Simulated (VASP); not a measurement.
Set up this calculation in VASP 6.6.1, as the native input.

```yaml
Task: single point
Functional: r2SCAN
Potentials_or_basis: VASP PAW PBE potentials, release 64 (Cu)
Cutoff: 520 eV
k_mesh: 20 × 20 × 20
Occupations: gaussian, width 0.1 eV
Spin: no spin polarisation
Dipole_correction: no
Further_INCAR_settings: ALGO = Normal; EDIFF = 1e-07; NBANDS = 12
```

Cu:

```
Cu
1.0
    -1.47553    1.47553    1.37956
     1.47553   -1.47553    1.37956
     1.47553    1.47553   -1.37956
Cu
1
Direct
  0.00000 0.00000 0.00000
```

These files were run (other wordings do the same):

POSCAR

```
Cu
1.0
   -1.4755302431      1.4755302431      1.3795566845
    1.4755302431     -1.4755302431      1.3795566845
    1.4755302431      1.4755302431     -1.3795566845
Cu
1
Direct
    0.0000000000      0.0000000000      0.0000000000
```

INCAR.step1

```
PREC = Accurate
ENCUT = 520
ISMEAR = 0
SIGMA = 0.1
LREAL = False
LASPH = True
NELM = 100
NBANDS = 12
GGA = PE
ALGO = Normal
EDIFF = 1E-4
LWAVE = True
LCHARG = False
```

INCAR.step2

```
PREC = Accurate
ENCUT = 520
EDIFF = 1E-7
ISMEAR = 0
SIGMA = 0.1
LREAL = False
LASPH = True
NELM = 100
ALGO = Normal
ISIF = 2
LWAVE = False
LCHARG = False
METAGGA = R2SCAN
LMIXTAU = True
NBANDS = 12
ISTART = 1
```

KPOINTS

```
regular mesh
0
Gamma
  20 20 20
```

Potentials or basis: VASP PAW PBE potentials, release 64 (Cu).

Run with:

```console
$ cat potpaw_PBE.64/Cu/POTCAR > POTCAR
$ cp INCAR.step1 INCAR
$ mpirun -np 1 vasp_std > vasp.out
$ cp INCAR.step2 INCAR
$ mpirun -np 1 vasp_std > vasp.out
```

Results of the run:

| Property | Result |
| --- | --- |
| Pressure | -5.8 GPa |
| Band gap on the k mesh | zero (an odd number of electrons rules out a gap without spin polarisation) |

Caveat: the cell stands under tension; the PAW data sets were made with another functional, which shifts forces and pressure a little.

It took 5.5 min on 1 thread of Intel(R) Xeon(R) Platinum 8488C (Sapphire Rapids), on a shared host, peak memory 0.21 GiB.
